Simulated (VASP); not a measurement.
Write the native input for VASP 6.6.1 that does the following.

```yaml
Task: single point
Functional: LDA
Potentials_or_basis: VASP PAW LDA potentials, release 64 (Hf_pv)
Cutoff: 400 eV
k_mesh: 12 × 12 × 1
Occupations: methfessel-paxton, width 0.1 eV
Spin: no spin polarisation
Dipole_correction: yes
Further_INCAR_settings: ALGO = Normal; EDIFF = 1e-06; NBANDS = 22; NELMDL = -8
```

The structure of Hf lies in POSCAR:

```
Hf
1.0
    3.1813145224      0.0000000000      0.0000000000
   -1.5906572612      2.7550991938      0.0000000000
    0.0000000000      0.0000000000     24.8279726348
Hf
3
Direct
    0.6666666667      0.3333333333      0.2819400562
    0.3333333333      0.6666666667      0.3751813677
    0.6666666667      0.3333333333      0.4738965064
```

These files were run (other wordings do the same):

INCAR

```
SYSTEM = Hf
PREC = Accurate
ENCUT = 400
EDIFF = 1E-6
ISMEAR = 1
SIGMA = 0.1
LREAL = .FALSE.
LASPH = .TRUE.
NELM = 120
ALGO = Normal
ISIF = 2
LWAVE = .FALSE.
LCHARG = .FALSE.
LDIPOL = .TRUE.
IDIPOL = 3
DIPOL = 0.5 0.5 0.377
GGA = CA
NBANDS = 22
GGA_COMPAT = .FALSE.
NELMDL = -8
```

KPOINTS

```
regular mesh
0
G
  12 12 1
  0 0 0
```

Potentials or basis: VASP PAW LDA potentials, release 64 (Hf_pv).

Command:

```console
$ cat potpaw_LDA.64/Hf_pv/POTCAR > POTCAR
$ mpirun -np 1 vasp_std > vasp.out
```

Results of the run:

- Largest force: 0.520 eV/Å
- Band gap on the k mesh: zero (bands 15 and 16 overlap by 1.37 eV)

Caveat: spin-orbit coupling is left out, which moves the levels of the heavy elements.

Wall time 3.4 min on 1 thread of Intel(R) Xeon(R) Processor (Emerald Rapids), with other jobs on the host, peak memory 0.24 GiB.
